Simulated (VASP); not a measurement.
Si3Ge, 4 atoms in the cell. It takes space group R3m (No. 160, trigonal). Conventional cell: a = 3.885 Å, b = 3.885 Å, c = 19.023 Å, α = 90.00°, β = 90.00°, γ = 120.00°. Within 3.1 Å of Si (site symmetry 3m) lie 3 Si at 2.37 Å and 1 Ge at 2.40 Å. Within 3.1 Å of Si (site symmetry 3m) lie 1 Si at 2.35 Å and 3 Ge at 2.39 Å. Si (site symmetry 3m) has 4 Si at 2.35 to 2.37 Å within 3.1 Å. Ge (site symmetry 3m) has 4 Si at 2.39 to 2.40 Å within 3.2 Å. 

```yaml
Program: VASP 6.6.1
Task: single point
Functional: r2SCAN
Potentials_or_basis: VASP PAW PBE potentials, release 64 (Si, Ge_d)
Cutoff: 550 eV
k_mesh: 2 × 2 × 2
Occupations: gaussian, width 0.01 eV
Spin: no spin polarisation
Dipole_correction: no
Further_INCAR_settings: ALGO = Normal; EDIFF = 1e-06; NBANDS = 21
```

Potentials or basis: VASP PAW PBE potentials, release 64 (Si, Ge_d).

Launch:

```sh
$ cat potpaw_PBE.64/Si/POTCAR potpaw_PBE.64/Ge_d/POTCAR > POTCAR
$ cp INCAR.step1 INCAR
$ mpirun -np 1 vasp_std > vasp.out
$ cp INCAR.step2 INCAR
$ mpirun -np 1 vasp_std > vasp.out
```

Hardware: 1 thread of Intel Xeon 8481C, with other jobs on the host.

Problem. How long does it take, and how much memory?

Solution. Wall time 3 min on 1 thread of Intel Xeon 8481C (shared host), peak memory 0.41 GiB. Counts: k points 4.
